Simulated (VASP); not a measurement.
# BeH2O2 (P2_12_12_1) in VASP: settings compared

BeH2O2 is run at these levels: PBE, r2SCAN; tasks: electric field gradients.

Everything below comes from runs of VASP 6.6.1. Logs are shortened: lines on timing, memory, paths and dates and some standing lists are left out, and cuts for length are marked.

### Step 1. The cell of the first run

The structure is orthorhombic, space group P2_12_12_1 (No. 19). Conventional cell: a = 4.534 Å, b = 4.625 Å, c = 7.038 Å, α = 90.00°, β = 90.00°, γ = 90.00°. Within 2.3 Å of Be (site symmetry 1) lie 4 O at 1.60 to 1.65 Å and 3 H at 2.10 to 2.21 Å. Within 1.4 Å of H (site symmetry 1) lie 1 O at 1.02 Å. H (site symmetry 1) has 1 O at 0.97 Å within 1.3 Å. O (site symmetry 1) has 1 H at 1.02 Å within 1.4 Å. Within 1.3 Å of O (site symmetry 1) lie 1 H at 0.97 Å.

### Step 2. Electric field gradients, PBE

The input, INCAR:

```
  ALGO = Fast
  EDIFF = 1E-8
  ENCUT = 520
  GGA = PE
  ISIF = 2
  ISMEAR = -1
  LASPH = T
  LCHARG = F
  LEFG = T
  LREAL = Auto
  LWAVE = F
  NBANDS = 48
  NELM = 100
  PREC = Accurate
  SIGMA = 0.02
```

The input, KPOINTS:

```
k-points
0
Gamma
  5 5 3
```

The input, POSCAR:

```
BeH2O2
1.0
    4.5336000000      0.0000000000      0.0000000000
    0.0000000000      4.6255000000      0.0000000000
    0.0000000000      0.0000000000      7.0384000000
Be H O
4 8 8
Direct
    0.0302000000      0.7077000000      0.6261000000
    0.4698000000      0.2923000000      0.1261000000
    0.5302000000      0.7923000000      0.3739000000
    0.9698000000      0.2077000000      0.8739000000
    0.2670000000      0.0960000000      0.5983000000
    0.2330000000      0.9040000000      0.0983000000
    0.7670000000      0.4040000000      0.4017000000
    0.7330000000      0.5960000000      0.9017000000
    0.3520000000      0.4340000000      0.7780000000
    0.1480000000      0.5660000000      0.2780000000
    0.8520000000      0.0660000000      0.2220000000
    0.6480000000      0.9340000000      0.7220000000
    0.1930000000      0.1040000000      0.0413000000
    0.3070000000      0.8960000000      0.5413000000
    0.6930000000      0.3960000000      0.9587000000
    0.8070000000      0.6040000000      0.4587000000
    0.1520000000      0.4240000000      0.7294000000
    0.3480000000      0.5760000000      0.2294000000
    0.6520000000      0.0760000000      0.2706000000
    0.8480000000      0.9240000000      0.7706000000
```

Potentials or basis: VASP PAW PBE potentials, release 64 (Be, H, O).

Launch:

```console
$ cat potpaw_PBE.64/Be/POTCAR potpaw_PBE.64/H/POTCAR potpaw_PBE.64/O/POTCAR > POTCAR
$ mpirun -np 1 vasp_std > vasp.out
```

OUTCAR:

```text
EDIFF = 1E-8
   ENCUT = 520
   GGA = PE
   ISIF = 2
   ISMEAR = -1
   LASPH = T
   LREAL = Auto
   NELM = 100
   PREC = Accurate

 ion  position               nearest neighbor table
   1  0.030  0.708  0.626-  17 1.60  16 1.63  14 1.64  20 1.65
   2  0.470  0.292  0.126-  18 1.60  15 1.63  13 1.64  19 1.65
   3  0.530  0.792  0.374-  19 1.60  14 1.63  16 1.64  18 1.65
   4  0.970  0.208  0.874-  20 1.60  13 1.63  15 1.64  17 1.65
   5  0.267  0.096  0.598-  14 1.02
   6  0.233  0.904  0.098-  13 1.02
   7  0.767  0.404  0.402-  16 1.02
   8  0.733  0.596  0.902-  15 1.02
   9  0.352  0.434  0.778-  17 0.97
  10  0.148  0.566  0.278-  18 0.97
  11  0.852  0.066  0.222-  19 0.97
  12  0.648  0.934  0.722-  20 0.97
  13  0.193  0.104  0.041-   6 1.02   4 1.63   2 1.64
  14  0.307  0.896  0.541-   5 1.02   3 1.63   1 1.64
  15  0.693  0.396  0.959-   8 1.02   2 1.63   4 1.64
  16  0.807  0.604  0.459-   7 1.02   1 1.63   3 1.64
  17  0.152  0.424  0.729-   9 0.97   1 1.60   4 1.65
  18  0.348  0.576  0.229-  10 0.97   2 1.60   3 1.65
  19  0.652  0.076  0.271-  11 0.97   3 1.60   2 1.65
  20  0.848  0.924  0.771-  12 0.97   4 1.60   1 1.65

  LATTYP: Found a simple orthorhombic cell.
 ALAT       =     4.5336000000
 B/A-ratio  =     1.0202708664
 C/A-ratio  =     1.5524969119

  Lattice vectors:

 A1 = (   4.5336000000,   0.0000000000,   0.0000000000)
 A2 = (   0.0000000000,   4.6255000000,   0.0000000000)
 A3 = (   0.0000000000,   0.0000000000,   7.0384000000)

Analysis of symmetry for initial positions (statically):
=====================================================================
 Subroutine PRICEL returns:
 Original cell was already a primitive cell.

 Routine SETGRP: Setting up the symmetry group for a
 simple orthorhombic supercell.

 Subroutine GETGRP returns: Found  4 space group operations
 (whereof  1 operations were pure point group operations)
 out of a pool of  8 trial point group operations.

The static configuration has the point symmetry C_1 .
 The point group associated with its full space group is D_2 .

Analysis of symmetry for dynamics (positions and initial velocities):
=====================================================================
 Subroutine PRICEL returns:
 Original cell was already a primitive cell.

 Routine SETGRP: Setting up the symmetry group for a
 simple orthorhombic supercell.

 Subroutine GETGRP returns: Found  4 space group operations
 (whereof  1 operations were pure point group operations)
 out of a pool of  8 trial point group operations.

The dynamic configuration has the point symmetry C_1 .
 The point group associated with its full space group is D_2 .

 Subroutine INISYM returns: Found  4 space group operations
 (whereof  1 operations are pure point group operations),
 and found     1 'primitive' translations

----------------------------------------------------------------------------------------

                                     Primitive cell

  volume of cell :     147.5964

  direct lattice vectors                    reciprocal lattice vectors
     4.533600000  0.000000000  0.000000000     0.220575260  0.000000000  0.000000000
     0.000000000  4.625500000  0.000000000     0.000000000  0.216192844  0.000000000
     0.000000000  0.000000000  7.038400000     0.000000000  0.000000000  0.142077745

  length of vectors
     4.533600000  4.625500000  7.038400000     0.220575260  0.216192844  0.142077745

  position of ions in fractional coordinates (direct lattice)
     0.030200000  0.707700000  0.626100000
     0.469800000  0.292300000  0.126100000
     0.530200000  0.792300000  0.373900000
     0.969800000  0.207700000  0.873900000
     0.267000000  0.096000000  0.598300000
[... 104 lines left out ...]
   LREAL  =      T    real-space projection
   EDIFFG = 0.1E-06   stopping-criterion for IOM
   NSW    =      0    number of steps for IOM
   IBRION =     -1    ionic relax: 0-MD 1-quasi-New 2-CG
   NFREE  =      0    steps in history (QN), initial steepest desc. (CG)
   ISIF   =      2    stress and relaxation
   ISYM   =      2    0-nonsym 1-usesym 2-fastsym
   POTIM  = 0.5000    time-step for ionic-motion
   TEBEG  =    0.0;   TEEND  =   0.0 temperature during run
   PSTRESS=    0.0 pullay stress
   NELECT =      64.0000    total number of electrons
   NUPDOWN=      -1.0000    fix difference up-down
   EMIN   =  10.00;   EMAX   =-10.00  energy-range for DOS
   EFERMI =   0.00;   METHOD = LEGACY
   ISMEAR =    -1;   SIGMA  =   0.02  broadening in eV -4-tet -1-fermi 0-gaus
   EFERMI_NEDOS =   21; number of points for ismear=-14 and -15
   IALGO  =     68    algorithm
   IMIX   =      4    mixing-type and parameters
     AMIX     =   0.40;   BMIX     =  1.00
     AMIX_MAG =   1.60;   BMIX_MAG =  1.00
  volume/ion in A,a.u.               =       7.38        49.80
  Fermi-wavevector in a.u.,A,eV,Ry     =   1.239109  2.341577 20.890268  1.535391
  Thomas-Fermi vector in A             =   2.373606
   LORBIT       =      0    0 simple, 1 ext, 2 COOP (PROOUT), +10 PAW based schemes
   GGA     = PE    functional components
   LHFCALC =     F    Hartree Fock is set to
   AEXX    =    0.0000 exact exchange contribution
   IVDW    =     0    specifies the selected vdW correction
   LEPSILON=     F    determine dielectric tensor
   LRPA    =     F    only Hartree local field effects (RPA)
 non-spin polarized calculation
 RMM-DIIS sequential band-by-band and
  energy-cutoff  :      520.00
  volume of cell :      147.60
 maximum number of plane-waves:      3991
 NGX is ok and might be reduce to    36
   NGX = 17   NGY = 17   NGZ = 27

 number of electron      63.9999974 magnetization

 Free energy of the ion-electron system (eV)
  ---------------------------------------------------
  ext. energy  EPLUGINS =         0.00000000
  ---------------------------------------------------
  free energy    TOTEN  =      -115.69391090 eV

  energy without entropy =     -115.69391090  energy(sigma->0) =     -115.69391090

 E-fermi :   0.3117     XC(G=0):  -9.2460

 val. band max:       -0.1112501269   @ k =   0.0000   0.0000   0.0000
 cond. band min:       5.1807484316   @ k =   0.0000   0.0000   0.0000
 fundamental gap:      5.2919985585
 Fermi energy:         0.3116576434

 k-point     1 :       0.0000    0.0000    0.0000
  band No.  band energies     occupation
      1     -19.0681      2.00000
      2     -18.5386      2.00000
      3     -18.0367      2.00000
      4     -17.9874      2.00000
      5     -17.7762      2.00000
      6     -17.3770      2.00000
[... 835 lines left out ...]
     43      11.6316      0.00000
     44      11.8166      0.00000
 [bands above 44 left out]

------------------------ aborting loop because EDIFF is reached ----------------------------------------

  FORCE on cell =-STRESS in cart. coord.  units (eV):
  Direction    XX          YY          ZZ          XY          YZ          ZX
  --------------------------------------------------------------------------------------
  -------------------------------------------------------------------------------------
  Total        4.6523351     -1.4865204      1.0456072      0.0000000      0.0000000      0.0000000
  in kB       50.5016707    -16.1363616     11.3501950      0.0000000      0.0000000      0.0000000
  external PRESSURE =      15.2385014 kB  Pullay stress =       0.0000000 kB

 VOLUME and BASIS-vectors are now :
 -----------------------------------------------------------------------------
  energy-cutoff  :      520.00
  volume of cell :      147.60
      direct lattice vectors                 reciprocal lattice vectors
     4.533600000  0.000000000  0.000000000     0.220575260  0.000000000  0.000000000
     0.000000000  4.625500000  0.000000000     0.000000000  0.216192844  0.000000000
     0.000000000  0.000000000  7.038400000     0.000000000  0.000000000  0.142077745

 POSITION                                       TOTAL-FORCE (eV/Angst)
 -----------------------------------------------------------------------------------
      0.13691      3.27347      4.40674         0.182354     -0.052322     -0.469388
      2.12989      1.35203      0.88754        -0.182354      0.052322     -0.469388
      2.40371      3.66478      2.63166         0.182354      0.052322      0.469388
      4.39669      0.96072      6.15086        -0.182354     -0.052322      0.469388
      1.21047      0.44405      4.21107         0.394435     -0.959986     -1.138964
      1.05633      4.18145      0.69187        -0.394435      0.959986     -1.138964
[... 12 lines left out ...]
      2.95591      0.35154      1.90459         0.022930      0.841450     -0.123834
      3.84449      4.27396      5.42379        -0.022930     -0.841450     -0.123834
 -----------------------------------------------------------------------------------
    total drift:                                0.000000     -0.000000      0.000000

  FREE ENERGIE OF THE ION-ELECTRON SYSTEM (eV)
  ---------------------------------------------------
  free  energy   TOTEN  =      -115.6939108969 eV

  energy  without entropy=     -115.6939108969  energy(sigma->0) =     -115.69391090

 Electric field gradients (V/A^2)
---------------------------------------------------------------------
 ion       V_xx      V_yy      V_zz      V_xy      V_xz      V_yz
---------------------------------------------------------------------
   1       0.082    -1.105     1.022    -0.101    -0.111     0.298
   2       0.082    -1.105     1.022    -0.101     0.111    -0.298
   3       0.082    -1.105     1.022     0.101     0.111     0.298
   4       0.082    -1.105     1.022     0.101    -0.111    -0.298
   5     -11.614    19.089    -7.476    -4.629    -2.886    13.155
   6     -11.614    19.089    -7.476    -4.629     2.886   -13.155
[... 12 lines left out ...]
  19      89.661   -40.128   -49.532    -8.632   -49.473   -18.842
  20      89.661   -40.128   -49.532    -8.632    49.473    18.842
---------------------------------------------------------------------

 Electric field gradients after diagonalization (V/A^2)
 (convention: |V_zz| > |V_xx| > |V_yy|)
----------------------------------------------------------------------
 ion       V_xx      V_yy      V_zz     asymmetry (V_yy - V_xx)/ V_zz
----------------------------------------------------------------------
   1       1.079     0.073    -1.152       0.873
   2       1.079     0.073    -1.152       0.873
   3       1.079     0.073    -1.152       0.873
   4       1.079     0.073    -1.152       0.873
   5     -13.574   -11.712    25.285       0.074
   6     -13.574   -11.712    25.285       0.074
[... 12 lines left out ...]
  19     -76.860   -28.636   105.497       0.457
  20     -76.860   -28.636   105.497       0.457
----------------------------------------------------------------------

           NMR quadrupolar parameters

 Cq : quadrupolar parameter    Cq=e*Q*V_zz/h
 eta: asymmetry parameters     (V_yy - V_xx)/ V_zz
 Q  : nuclear electric quadrupole moment in mb (millibarn)
----------------------------------------------------------------------
 ion       Cq(MHz)       eta       Q (mb)
----------------------------------------------------------------------
   1      -0.003       0.873       1.000
   2      -0.003       0.873       1.000
   3      -0.003       0.873       1.000
   4      -0.003       0.873       1.000
   5       0.061       0.074       1.000
   6       0.061       0.074       1.000
[... 12 lines left out ...]
  19       0.255       0.457       1.000
  20       0.255       0.457       1.000
----------------------------------------------------------------------
```

Run time: 2.3 min. Hardware: 1 thread of AMD EPYC 9R14 (Zen 4), shared host; peak memory 0.26 GiB.

What came out:

```
Free energy                             : -115.6939 eV
Pressure                                : 1.5 GPa
Largest force                           : 1.714 eV/Å
Band gap on the k mesh                  : 5.29 eV
Largest electric field gradient by atom : Be -1.2; H +25.3, +40.1 (each value once); O +114.1, +105.5 (each value once) V/Å²
```

Forces in eV/Å, atoms in the order of the input:
```
Be   0.182 -0.052 -0.469
Be  -0.182  0.052 -0.469
Be   0.182  0.052  0.469
Be  -0.182 -0.052  0.469
H    0.394 -0.960 -1.139
H   -0.394  0.960 -1.139
H    0.394  0.960  1.139
H   -0.394 -0.960  1.139
H    0.511  0.192  0.278
H   -0.511 -0.192  0.278
H    0.511 -0.192 -0.278
H   -0.511  0.192 -0.278
O    0.559 -1.133  1.158
O   -0.559  1.133  1.158
O    0.559  1.133 -1.158
O   -0.559 -1.133 -1.158
O    0.023 -0.841  0.124
O   -0.023  0.841  0.124
O    0.023  0.841 -0.124
O   -0.023 -0.841 -0.124
```

Levels at points of the mesh, in eV from the valence-band top:
| k point | band 30 | band 31 | band 32 | band 33 | band 34 | band 35 |
| --- | --- | --- | --- | --- | --- | --- |
| (0.00, 0.00, 0.00) | -0.32 | -0.25 | 0.00 | 5.29 | 8.05 | 8.57 |

Electric field gradients, principal values (V/Å²):
```csv
atom,least,middle,greatest (by size)
1 Be,0.073,1.079,-1.152
2 Be,0.073,1.079,-1.152
3 Be,0.073,1.079,-1.152
4 Be,0.073,1.079,-1.152
5 H,-11.712,-13.574,25.285
6 H,-11.712,-13.574,25.285
7 H,-11.712,-13.574,25.285
8 H,-11.712,-13.574,25.285
9 H,-19.082,-21.003,40.085
10 H,-19.082,-21.003,40.085
11 H,-19.082,-21.003,40.085
12 H,-19.082,-21.003,40.085
13 O,-31.675,-82.407,114.082
14 O,-31.675,-82.407,114.082
15 O,-31.675,-82.407,114.082
16 O,-31.675,-82.407,114.082
17 O,-28.636,-76.860,105.497
18 O,-28.636,-76.860,105.497
19 O,-28.636,-76.860,105.497
20 O,-28.636,-76.860,105.497
```

Caveat: without QUAD_EFG the Cq values of the log hold for a quadrupole moment of 1 mb, not for the nuclei; an odd mesh through Γ misses points on the zone boundary, where band edges can lie; forces of over 1 eV/Å act on the atoms, so gaps and moduli don't describe the material at rest.

[end of part 1 of 2]
